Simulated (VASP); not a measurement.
# AgBr (I4/mmm) in VASP: a series of runs

Runs on AgBr. Level: LDA. Tasks: electric field gradients.

All numbers are computed with VASP 6.6.1; they aren't measurements. Logs are shortened: lines on timing, memory, paths and dates and some standing lists are left out, and cuts for length are marked.

## Step 1: The cell of the first run

The structure is tetragonal, space group I4/mmm (No. 139). Conventional cell: a = 4.081 Å, b = 4.081 Å, c = 5.830 Å, α = 90.00°, β = 90.00°, γ = 90.00°. Within 3.8 Å of Ag (site symmetry 4/mmm) lie 6 Br at 2.89 to 2.91 Å. Within 3.8 Å of Br (site symmetry 4/mmm) lie 6 Ag at 2.89 to 2.91 Å.

## Step 2: Electric field gradients, LDA (zz strain of +1 %)

INCAR

```
ALGO     = Normal         # electronic algorithm
EDIFF    = 1E-8           # SCF threshold, eV
ENCUT    = 400            # plane-wave cutoff, eV
GGA_COMPAT= F            
ISIF     = 2              # what is computed and relaxed
ISMEAR   = -1             # smearing method
LASPH    = T              # aspherical terms in the spheres
LCHARG   = F              # write CHGCAR
LEFG     = T            
LREAL    = F              # projectors in reciprocal space
LWAVE    = F              # write WAVECAR
NBANDS   = 16             # bands
NELM     = 120            # most SCF steps
PREC     = Accurate       # precision mode
SIGMA    = 0.03           # smearing width, eV
```

KPOINTS

```
k-points
0
Gamma
  7 7 7
```

POSCAR

```
AgBr
1.0
    0.0000000000      2.8860500000      2.9149105000
    2.8860500000      0.0000000000      2.9149105000
    2.8860500000      2.8860500000      0.0000000000
Ag Br
1 1
Direct
    0.5000000000      0.5000000000      0.5000000000
    0.0000000000      0.0000000000      0.0000000000
```

Potentials or basis: VASP PAW LDA potentials, release 64 (Ag, Br).

The run is started by

```console
$ cat potpaw_LDA.64/Ag/POTCAR potpaw_LDA.64/Br/POTCAR > POTCAR
$ mpirun -np 1 vasp_std > vasp.out
```

OUTCAR:

```text
EDIFF = 1E-8
   ENCUT = 400
   ISIF = 2
   ISMEAR = -1
   LASPH = T
   LREAL = F
   NELM = 120
   PREC = Accurate

 ion  position               nearest neighbor table
   1  0.500  0.500  0.500-   2 2.89   2 2.89   2 2.89   2 2.89   2 2.91   2 2.91
   2  0.000  0.000  0.000-   1 2.89   1 2.89   1 2.89   1 2.89   1 2.91   1 2.91

  LATTYP: Found a body centered tetragonal cell.
 ALAT       =     4.0814910517
 C/A-ratio  =     1.4283556980

  Lattice vectors:

 A1 = (  -2.8860500000,   0.0000000000,   2.9149105000)
 A2 = (   2.8860500000,   0.0000000000,   2.9149105000)
 A3 = (   0.0000000000,   2.8860500000,  -2.9149105000)

Analysis of symmetry for initial positions (statically):
=====================================================================
 Subroutine PRICEL returns:
 Original cell was already a primitive cell.

 Routine SETGRP: Setting up the symmetry group for a
 body centered tetragonal supercell.

 Subroutine GETGRP returns: Found 16 space group operations
 (whereof 16 operations were pure point group operations)
 out of a pool of 16 trial point group operations.

The static configuration has the point symmetry D_4h.

Analysis of symmetry for dynamics (positions and initial velocities):
=====================================================================
 Subroutine PRICEL returns:
 Original cell was already a primitive cell.

 Routine SETGRP: Setting up the symmetry group for a
 body centered tetragonal supercell.

 Subroutine GETGRP returns: Found 16 space group operations
 (whereof 16 operations were pure point group operations)
 out of a pool of 16 trial point group operations.

The dynamic configuration has the point symmetry D_4h.

 Subroutine INISYM returns: Found 16 space group operations
 (whereof 16 operations are pure point group operations),
 and found     1 'primitive' translations

----------------------------------------------------------------------------------------

                                     Primitive cell

  volume of cell :      48.5582

  direct lattice vectors                    reciprocal lattice vectors
     0.000000000  2.886050000  2.914910500    -0.173247172  0.173247172  0.171531853
     2.886050000  0.000000000  2.914910500     0.173247172 -0.173247172  0.171531853
     2.886050000  2.886050000  0.000000000     0.173247172  0.173247172 -0.171531853

  length of vectors
     4.101949271  4.101949271  4.081491052     0.299085843  0.299085843  0.299085843

  position of ions in fractional coordinates (direct lattice)
     0.500000000  0.500000000  0.500000000
     0.000000000  0.000000000  0.000000000

  ion indices of the primitive-cell ions
   primitive index   ion index
                 1           1
                 2           2

----------------------------------------------------------------------------------------

 KPOINTS: k-points

Automatic generation of k-mesh.
 Grid dimensions read from file:
 generate k-points for:    7    7    7

 Generating k-lattice:

  Cartesian coordinates                     Fractional coordinates (reciprocal lattice)
    -0.024749596  0.024749596  0.024504550     0.142857143 -0.000000000  0.000000000
     0.024749596 -0.024749596  0.024504550    -0.000000000  0.142857143  0.000000000
     0.024749596  0.024749596 -0.024504550     0.000000000  0.000000000  0.142857143

  Length of vectors
     0.042726549  0.042726549  0.042726549

  Shift w.r.t. Gamma in fractional coordinates (k-lattice)
     0.000000000  0.000000000  0.000000000

 Subroutine IBZKPT returns following result:
 ===========================================

 Found     40 irreducible k-points:

 Following reciprocal coordinates:
            Coordinates               Weight
  0.000000  0.000000  0.000000      1.000000
  0.142857 -0.000000  0.000000      8.000000
  0.285714 -0.000000  0.000000      8.000000
  0.428571 -0.000000  0.000000      8.000000
  0.142857  0.142857  0.000000      2.000000
  0.285714  0.142857  0.000000      8.000000
[... 16 lines left out ...]
  0.428571  0.285714  0.142857      8.000000
 -0.428571  0.285714  0.142857     16.000000
 [... further k-points ...]
   k-points           NKPTS =     40   k-points in BZ     NKDIM =     40   number of bands    NBANDS=     16
   number of dos      NEDOS =    301   number of ions     NIONS =      2
   total plane-waves  NPLWV =  21952
   dimension x,y,z NGX =    28 NGY =   28 NGZ =   28
   dimension x,y,z NGXF=    56 NGYF=   56 NGZF=   56
   ions per type =               1   1
   NGX,Y,Z   is equivalent  to a cutoff of  11.35, 11.35, 11.40 a.u.
   NGXF,Y,Z  is equivalent  to a cutoff of  22.70, 22.70, 22.81 a.u.
 SYSTEM =  unknown system
   PREC   = accura    normal or accurate (medium, high low for compatibility)
   ISTART =      0    job   : 0-new  1-cont  2-samecut
   ICHARG =      2    charge: 1-file 2-atom 10-const
   ISPIN  =      1    spin polarized calculation?
   LNONCOLLINEAR =      F non collinear calculations
   LSORBIT =      F    spin-orbit coupling
   LASPH  =      T    aspherical Exc in radial PAW
   ENCUT  =  400.0 eV  29.40 Ry    5.42 a.u.   6.69  6.69  6.66*2*pi/ulx,y,z
   NELM   =    120;   NELMIN=  2; NELMDL= -5     # of ELM steps
   EDIFF  = 0.1E-07   stopping-criterion for ELM
   LREAL  =      F    real-space projection
   EDIFFG = 0.1E-06   stopping-criterion for IOM
   NSW    =      0    number of steps for IOM
   IBRION =     -1    ionic relax: 0-MD 1-quasi-New 2-CG
   NFREE  =      0    steps in history (QN), initial steepest desc. (CG)
   ISIF   =      2    stress and relaxation
   ISYM   =      2    0-nonsym 1-usesym 2-fastsym
   POTIM  = 0.5000    time-step for ionic-motion
   TEBEG  =    0.0;   TEEND  =   0.0 temperature during run
   PSTRESS=    0.0 pullay stress
   NELECT =      18.0000    total number of electrons
   NUPDOWN=      -1.0000    fix difference up-down
   EMIN   =  10.00;   EMAX   =-10.00  energy-range for DOS
   EFERMI =   0.00;   METHOD = LEGACY
   ISMEAR =    -1;   SIGMA  =   0.03  broadening in eV -4-tet -1-fermi 0-gaus
   EFERMI_NEDOS =   21; number of points for ismear=-14 and -15
   IALGO  =     38    algorithm
   IMIX   =      4    mixing-type and parameters
     AMIX     =   0.40;   BMIX     =  1.00
     AMIX_MAG =   1.60;   BMIX_MAG =  1.00
  volume/ion in A,a.u.               =      24.28       163.84
  Fermi-wavevector in a.u.,A,eV,Ry     =   1.176011  2.222338 18.816881  1.383002
  Thomas-Fermi vector in A             =   2.312382
   LORBIT       =      0    0 simple, 1 ext, 2 COOP (PROOUT), +10 PAW based schemes
   GGA     = CA    functional components
   LHFCALC =     F    Hartree Fock is set to
   AEXX    =    0.0000 exact exchange contribution
   IVDW    =     0    specifies the selected vdW correction
   LEPSILON=     F    determine dielectric tensor
   LRPA    =     F    only Hartree local field effects (RPA)
 non-spin polarized calculation
  energy-cutoff  :      400.00
  volume of cell :       48.56
 maximum number of plane-waves:       901
   NGX = 13   NGY = 13   NGZ = 13

 number of electron      17.9999992 magnetization

 Free energy of the ion-electron system (eV)
  ---------------------------------------------------
  ext. energy  EPLUGINS =         0.00000000
  ---------------------------------------------------
  free energy    TOTEN  =        -6.32285354 eV

  energy without entropy =       -6.32284709  energy(sigma->0) =       -6.32285031

 E-fermi :   3.3947     XC(G=0): -10.1446

 val. band max:        3.1230781766   @ k =   0.4286  -0.0000   0.0000
 cond. band min:       3.5800577610   @ k =   0.0000   0.0000   0.0000
 fundamental gap:      0.4569795844
 Fermi energy:         3.3947180425

 k-point     1 :       0.0000    0.0000    0.0000
  band No.  band energies     occupation
      1     -11.7624      2.00000
      2       0.3965      2.00000
      3       0.4066      2.00000
      4       0.4132      2.00000
      5       0.4192      2.00000
      6       0.4192      2.00000
[... 8 lines left out ...]
     15      14.4232      0.00000
     16      14.6490      0.00000

 k-point     2 :       0.1429   -0.0000    0.0000
  band No.  band energies     occupation
      1     -11.6884      2.00000
      2      -0.0421      2.00000
      3      -0.0411      2.00000
      4      -0.0145      2.00000
      5       0.4598      2.00000
      6       0.4701      2.00000
[... 8 lines left out ...]
     15      13.9467      0.00000
     16      14.1565      0.00000

 k-point     3 :       0.2857   -0.0000    0.0000
  band No.  band energies     occupation
      1     -11.5133      2.00000
      2      -1.1568      2.00000
      3      -0.5757      2.00000
      4      -0.5471      2.00000
      5       0.5866      2.00000
      6       0.5907      2.00000
[... 8 lines left out ...]
     15      14.6727      0.00000
     16      14.6928      0.00000

 k-point     4 :       0.4286   -0.0000    0.0000
  band No.  band energies     occupation
      1     -11.3628      2.00000
      2      -1.8789      2.00000
      3      -0.8715      2.00000
      4      -0.8399      2.00000
      5       0.6910      2.00000
      6       0.6925      2.00000
[... 8 lines left out ...]
     15      15.9226      0.00000
     16      15.9840      0.00000
[... 324 lines left out ...]
 k-point    22 :      -0.1429    0.0000    0.1429
  band No.  band energies     occupation
      1     -11.5847      2.00000
      2      -0.7888      2.00000
      3      -0.4698      2.00000
      4      -0.0000      2.00000
      5       0.4940      2.00000
      6       0.5722      2.00000
[... 8 lines left out ...]
     15      15.2466      0.00000
     16      15.4277      0.00000

 k-point    23 :       0.4286    0.2857    0.1429
  band No.  band energies     occupation
      1     -11.4202      2.00000
      2      -1.3290      2.00000
      3      -0.6036      2.00000
      4      -0.2344      2.00000
      5       0.5493      2.00000
      6       0.6739      2.00000
[... 8 lines left out ...]
     15      17.0011      0.00000
     16      17.3472      0.00000

 k-point    24 :      -0.4286    0.2857    0.1429
  band No.  band energies     occupation
      1     -11.3202      2.00000
      2      -1.4280      2.00000
      3      -0.7975      2.00000
      4      -0.6306      2.00000
      5       0.6357      2.00000
      6       0.7217      2.00000
[... 8 lines left out ...]
     15      15.9486      0.00000
     16      17.3760      0.00000

 [... further k-points ...]

------------------------ aborting loop because EDIFF is reached ----------------------------------------

  FORCE on cell =-STRESS in cart. coord.  units (eV):
  Direction    XX          YY          ZZ          XY          YZ          ZX
  --------------------------------------------------------------------------------------
  -------------------------------------------------------------------------------------
  Total       -1.5969214     -1.5969214     -1.6315160      0.0000000      0.0000000      0.0000000
  in kB      -52.6903633    -52.6903633    -53.8318105      0.0000000      0.0000000      0.0000000
  external PRESSURE =     -53.0708457 kB  Pullay stress =       0.0000000 kB

 VOLUME and BASIS-vectors are now :
 -----------------------------------------------------------------------------
  energy-cutoff  :      400.00
  volume of cell :       48.56
      direct lattice vectors                 reciprocal lattice vectors
     0.000000000  2.886050000  2.914910500    -0.173247172  0.173247172  0.171531853
     2.886050000  0.000000000  2.914910500     0.173247172 -0.173247172  0.171531853
     2.886050000  2.886050000  0.000000000     0.173247172  0.173247172 -0.171531853

 POSITION                                       TOTAL-FORCE (eV/Angst)
 -----------------------------------------------------------------------------------
      2.88605      2.88605      2.91491         0.000000      0.000000      0.000000
      0.00000      0.00000      0.00000        -0.000000     -0.000000     -0.000000
 -----------------------------------------------------------------------------------
    total drift:                                0.000000      0.000000      0.000000

  FREE ENERGIE OF THE ION-ELECTRON SYSTEM (eV)
  ---------------------------------------------------
  free  energy   TOTEN  =        -6.3228535368 eV

  energy  without entropy=       -6.3228470928  energy(sigma->0) =       -6.32285031

 Electric field gradients (V/A^2)
---------------------------------------------------------------------
 ion       V_xx      V_yy      V_zz      V_xy      V_xz      V_yz
---------------------------------------------------------------------
   1      -2.739    -2.739     5.477    -0.001    -0.001    -0.001
   2       5.141     5.141   -10.282     0.001     0.000     0.000
---------------------------------------------------------------------

 Electric field gradients after diagonalization (V/A^2)
 (convention: |V_zz| > |V_xx| > |V_yy|)
----------------------------------------------------------------------
 ion       V_xx      V_yy      V_zz     asymmetry (V_yy - V_xx)/ V_zz
----------------------------------------------------------------------
   1      -2.740    -2.737     5.477       0.000
   2       5.142     5.141   -10.282       0.000
----------------------------------------------------------------------

           NMR quadrupolar parameters

 Cq : quadrupolar parameter    Cq=e*Q*V_zz/h
 eta: asymmetry parameters     (V_yy - V_xx)/ V_zz
 Q  : nuclear electric quadrupole moment in mb (millibarn)
----------------------------------------------------------------------
 ion       Cq(MHz)       eta       Q (mb)
----------------------------------------------------------------------
   1       0.013       0.000       1.000
   2      -0.025       0.000       1.000
----------------------------------------------------------------------
```

Run time: 46 s. Hardware: 1 thread of Intel Xeon 8259CL, shared host; peak memory 0.15 GiB.

What came out:

* Free energy: -6.3229 eV
* Pressure: -5.3 GPa
* Band gap on the k mesh: 0.46 eV (least direct gap 2.22 eV)
* Largest electric field gradient by atom: Ag +5.5; Br -10.3 V/Å²

Electric field gradients, principal values (V/Å²):
| atom | least | middle | greatest (by size) |
| --- | --- | --- | --- |
| 1 Ag | -2.737 | -2.740 | 5.477 |
| 2 Br | 5.141 | 5.142 | -10.282 |

Caveat: the cell differs from its parent crystal (zz strain of +1 %); the cell stands under tension; without QUAD_EFG the Cq values of the log hold for a quadrupole moment of 1 mb, not for the nuclei; an odd mesh through Γ misses points on the zone boundary, where band edges can lie.

## Step 3: Electric field gradients, LDA (equal xx and yy strain of +2 %)

INCAR

```
SYSTEM = AgBr
ALGO = Normal
EDIFF = 1E-8
ENCUT = 400
GGA = CA
GGA_COMPAT = .FALSE.
ISIF = 2
ISMEAR = -1
LASPH = .TRUE.
LCHARG = .FALSE.
LEFG = .TRUE.
LREAL = .FALSE.
LWAVE = .FALSE.
NBANDS = 16
NELM = 120
PREC = Accurate
SIGMA = 0.03
```

KPOINTS

```
k-points
0
G
  7 7 7
  0 0 0
```

POSCAR

```
AgBr
1.0
    0.0000000000      2.9437710000      2.8860500000
    2.9437710000      0.0000000000      2.8860500000
    2.9437710000      2.9437710000      0.0000000000
Ag Br
1 1
Direct
    0.5000000000      0.5000000000      0.5000000000
    0.0000000000      0.0000000000      0.0000000000
```

Potentials or basis: VASP PAW LDA potentials, release 64 (Ag, Br).

The run is started by

```console
$ cat potpaw_LDA.64/Ag/POTCAR potpaw_LDA.64/Br/POTCAR > POTCAR
$ mpirun -np 1 vasp_std > vasp.out
```

OUTCAR:

```text
SYSTEM = AgBr
   EDIFF = 1E-8
   ENCUT = 400
   GGA = CA
   ISIF = 2
   ISMEAR = -1
   LASPH = .TRUE.
   LREAL = .FALSE.
   NELM = 120
   PREC = Accurate

 ion  position               nearest neighbor table
   1  0.500  0.500  0.500-   2 2.89   2 2.89   2 2.94   2 2.94   2 2.94   2 2.94
   2  0.000  0.000  0.000-   1 2.89   1 2.89   1 2.94   1 2.94   1 2.94   1 2.94

  LATTYP: Found a body centered tetragonal cell.
 ALAT       =     4.1631208727
 C/A-ratio  =     1.3864838847

  Lattice vectors:

 A1 = (   0.0000000000,  -2.9437710000,  -2.8860500000)
 A2 = (   0.0000000000,   2.9437710000,  -2.8860500000)
 A3 = (   2.9437710000,   0.0000000000,   2.8860500000)

Analysis of symmetry for initial positions (statically):
=====================================================================
 Subroutine PRICEL returns:
 Original cell was already a primitive cell.

 Routine SETGRP: Setting up the symmetry group for a
[... 644 lines left out ...]
  energy-cutoff  :      400.00
  volume of cell :       50.02
      direct lattice vectors                 reciprocal lattice vectors
     0.000000000  2.943771000  2.886050000    -0.169850168  0.169850168  0.173247172
     2.943771000  0.000000000  2.886050000     0.169850168 -0.169850168  0.173247172
     2.943771000  2.943771000  0.000000000     0.169850168  0.169850168 -0.173247172

 POSITION                                       TOTAL-FORCE (eV/Angst)
 -----------------------------------------------------------------------------------
      2.94377      2.94377      2.88605        -0.000000     -0.000000     -0.000000
      0.00000      0.00000      0.00000         0.000000      0.000000      0.000000
 -----------------------------------------------------------------------------------
    total drift:                                0.000000      0.000000      0.000000

  FREE ENERGIE OF THE ION-ELECTRON SYSTEM (eV)
  ---------------------------------------------------
  free  energy   TOTEN  =        -6.2718667975 eV

  energy  without entropy=       -6.2718595002  energy(sigma->0) =       -6.27186315

 Electric field gradients (V/A^2)
---------------------------------------------------------------------
 ion       V_xx      V_yy      V_zz      V_xy      V_xz      V_yz
---------------------------------------------------------------------
   1       5.180     5.180   -10.360     0.000    -0.000    -0.000
   2     -10.609   -10.609    21.218     0.001     0.001     0.001
---------------------------------------------------------------------

 Electric field gradients after diagonalization (V/A^2)
 (convention: |V_zz| > |V_xx| > |V_yy|)
----------------------------------------------------------------------
 ion       V_xx      V_yy      V_zz     asymmetry (V_yy - V_xx)/ V_zz
----------------------------------------------------------------------
   1       5.180     5.180   -10.360       0.000
   2     -10.610   -10.609    21.218       0.000
----------------------------------------------------------------------

           NMR quadrupolar parameters

 Cq : quadrupolar parameter    Cq=e*Q*V_zz/h
 eta: asymmetry parameters     (V_yy - V_xx)/ V_zz
 Q  : nuclear electric quadrupole moment in mb (millibarn)
----------------------------------------------------------------------
 ion       Cq(MHz)       eta       Q (mb)
----------------------------------------------------------------------
   1      -0.025       0.000       1.000
   2       0.051       0.000       1.000
----------------------------------------------------------------------
```

Wall time 43 s (1 thread of Intel Xeon 8259CL, shared host); peak memory 0.15 GiB.

What came out:

- Free energy: -6.2719 eV
- Pressure: -6.2 GPa
- Band gap on the k mesh: 0.44 eV (least direct gap 2.13 eV)
- Largest electric field gradient by atom: Ag -10.4; Br +21.2 V/Å²

Electric field gradients, principal values (V/Å²):
```
atom    least   middle  greatest (by size)
1 Ag    5.180    5.180             -10.360
2 Br  -10.609  -10.610              21.218
```

Caveat: the cell differs from its parent crystal (equal xx and yy strain of +2 %); the cell stands under tension; without QUAD_EFG the Cq values of the log hold for a quadrupole moment of 1 mb, not for the nuclei; an odd mesh through Γ misses points on the zone boundary, where band edges can lie.
